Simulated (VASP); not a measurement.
## Zn: single point with PBEsol

The system is Zn.

```xyz
3
Lattice="3.8629 0.0000 0.0000 -1.9315 3.3454 0.0000 0.0000 0.0000 2.3493" Properties=species:S:1:pos:R:3 pbc="T T T"
Zn    0.0000    0.0000    0.0000
Zn    0.0000    2.2303    1.1746
Zn    1.9315    1.1151    1.1746
```

This isn't the form of Zn at room conditions, which is hcp.

```yaml
Program: VASP 6.6.1
Task: single point
Functional: PBEsol
Potentials_or_basis: VASP PAW PBE potentials, release 64 (Zn)
Cutoff: 500 eV
k_mesh: 10 × 10 × 13
Occupations: fermi-dirac, width 0.1 eV
Spin: no spin polarisation
```

```yaml
Pressure: 75.6 GPa
Band_gap_on_the_k_mesh: zero (bands 18 and 19 overlap by 5.48 eV)
```

Stress tensor (GPa, compression positive):
```
75.65  0.00  0.00
 0.00 75.65  0.00
 0.00  0.00 75.48
```

Levels at points of the mesh, in eV from the Fermi level:
```tsv
k point	band 15	band 16	band 17	band 18	band 19	band 20	band 21	band 22
(0.00, 0.00, 0.00)	-8.40	-8.40	0.06	0.06	0.07	0.07	2.20	2.34
(0.50, 0.00, 0.00)	-8.59	-8.34	-8.24	-5.28	-0.53	10.54	10.57	11.16
```

Run time: 2.1 min on 1 thread of Intel Xeon 8481C, with other jobs on the host, peak memory 0.17 GiB.

Caveat: the cell stands under pressure; the PAW data sets were made with another functional, which shifts forces and pressure a little.
